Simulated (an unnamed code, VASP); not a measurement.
# VN2: VASP beside the unnamed code

```xyz
6
Lattice="-2.1507 2.1507 2.4914 2.1507 -2.1507 2.4914 2.1507 2.1507 -2.4914" Properties=species:S:1:pos:R:3 pbc="T T T"
V     2.6792    2.6792   -3.1035
V     8.0374    8.0374   -9.3102
N    -4.6258    4.6258    7.8253
N     2.8624    7.8543   -0.8488
N     9.9840    0.7328   -3.3157
N     2.4959   -2.4959    5.3581
```

Alike in both runs: task single point; functional PBE; k mesh 6 × 6 × 6; occupations gaussian, width 0.1 eV; no spin polarisation.

```csv
,VASP,unnamed code
version,VASP 6.6.1,unnamed code
potentials or method,"VASP PAW PBE potentials, release 64 (V_sv, N), cutoff 520 eV","scalar-relativistic, plane waves, PAW"
valence electrons in the cell,46,46
```

|  | VASP | unnamed code | unnamed code less VASP |
| --- | --- | --- | --- |
| gap on the k mesh at the Fermi level (eV) | none | none | - |
| rms of the force components (eV/Å) | 29.763 | 25.930 | -3.8328 |

Atom by atom the forces differ by 3.858 eV/Å (rms over components). A gap of «none» marks a metal or a gap that the smearing closes. With one functional, cell and mesh, what is left measures potentials, basis and numerics.

Noted on VASP's run: the standard files for N, O and F lose accuracy on very short bonds.

Run times:

|  | VASP | unnamed code |
| --- | --- | --- |
| wall time | not given | 16 s |
| run on | 1 core | 1 thread |
| processor | Intel Xeon 6975P-C (Granite Rapids) | Intel Xeon Platinum 8259CL (Skylake/Cascade Lake) |
| launch command | `mpirun -np 1 vasp_std > vasp.out` | `dft run input.yaml --threads 1 --pin off --max-ram 2560MiB --backend cpu --events-out ev --progress --plain --runs-dir out` |

Each time is that of a single run on a host shared with other jobs, which can slow it. A time includes anything else that the run computed. The unnamed code was a development build. These times show the scale of the cost.
